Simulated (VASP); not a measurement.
Crystal: Y4N3.

```
CELL_PARAMETERS angstrom
5.25473 0.00000 0.00000
-2.62736 4.55073 0.00000
0.00000 0.00000 5.92220
ATOMIC_POSITIONS crystal
Y 0.33333 0.66667 0.17076
Y 0.66667 0.33333 0.17076
Y 0.33333 0.66667 0.70941
Y 0.66667 0.33333 0.70941
N 0.50000 0.00000 0.56082
N 0.00000 0.50000 0.56082
N 0.50000 0.50000 0.56082
```

The cell was generated, and may not be a known phase.

| Quantity | Value |
| --- | --- |
| Program | VASP 6.6.1 |
| Task | relaxation of cell and atoms |
| Functional | PBE |
| Potentials or basis | VASP PAW PBE potentials, release 64 (Y_sv, N) |
| Cutoff | 600 eV |
| k mesh | 4 × 4 × 3 |
| Occupations | gaussian, width 0.2 eV |
| Spin | no spin polarisation |

At the start: pressure 46.5 GPa; volume 20.23 Å³/atom.

Problem. Where does the relaxation end?

Solution. Over 15 steps the energy falls by 2628.1 meV/atom and the volume is 30.57 Å³/atom (+51.1 %); space group P6mm (No. 183, to 0.1 Å) before, P6/mmm (No. 191, to 0.1 Å).

The path:
```csv
step,energy change (eV),largest force (eV/Å),pressure (GPa),volume (Å³)
1,0.0000,14.1861,46.49,141.62
2,-1.4674,6.6289,-10.76,297.68
3,-4.9967,6.6532,-11.11,259.30
4,-7.7827,6.6786,-10.59,231.57
5,-11.3527,6.5387,-1.85,183.04
6,-16.1866,3.9054,-0.90,190.28
7,-16.6937,1.2664,2.14,192.89
8,-17.9012,1.0010,2.49,204.96
9,-17.9617,1.7653,2.58,208.36
10,-18.0242,2.0187,-4.57,225.90
11,-18.2871,1.1287,-1.59,217.67
12,-18.3926,0.1931,0.27,213.37
13,-18.3948,0.1986,0.02,213.88
14,-18.3965,0.0634,0.34,214.08
15,-18.3970,0.0210,0.23,214.01
```

Final structure:
```cif
data_structure
_symmetry_space_group_name_H-M 'P 1'
_symmetry_Int_Tables_number 1
_cell_length_a 6.0777
_cell_length_b 6.0777
_cell_length_c 6.6902
_cell_angle_alpha 90.000
_cell_angle_beta 90.000
_cell_angle_gamma 120.000
_cell_volume 214.01
loop_
_atom_site_label
_atom_site_type_symbol
_atom_site_fract_x
_atom_site_fract_y
_atom_site_fract_z
_atom_site_occupancy
Y1 Y 0.33333 0.66667 0.27993 1
Y2 Y 0.66667 0.33333 0.27993 1
Y3 Y 0.33333 0.66667 0.70367 1
Y4 Y 0.66667 0.33333 0.70367 1
N1 N 0.50000 0.00000 0.49187 1
N2 N 0.00000 0.50000 0.49187 1
N3 N 0.50000 0.50000 0.49187 1
```

Caveat: the volume moved by over 15 % at a fixed basis, so the end points are rough; an odd number of electrons without spin polarisation forces a metal; a magnetic or distorted state may lie lower.

Cost: the PBE cell relaxation behind this (7 atoms in its input) took 36 min of wall time on one MPI rank of Intel Xeon 8259CL. Command: `mpirun -np 1 vasp_std > vasp.out`. The host was shared, so the time is rough.
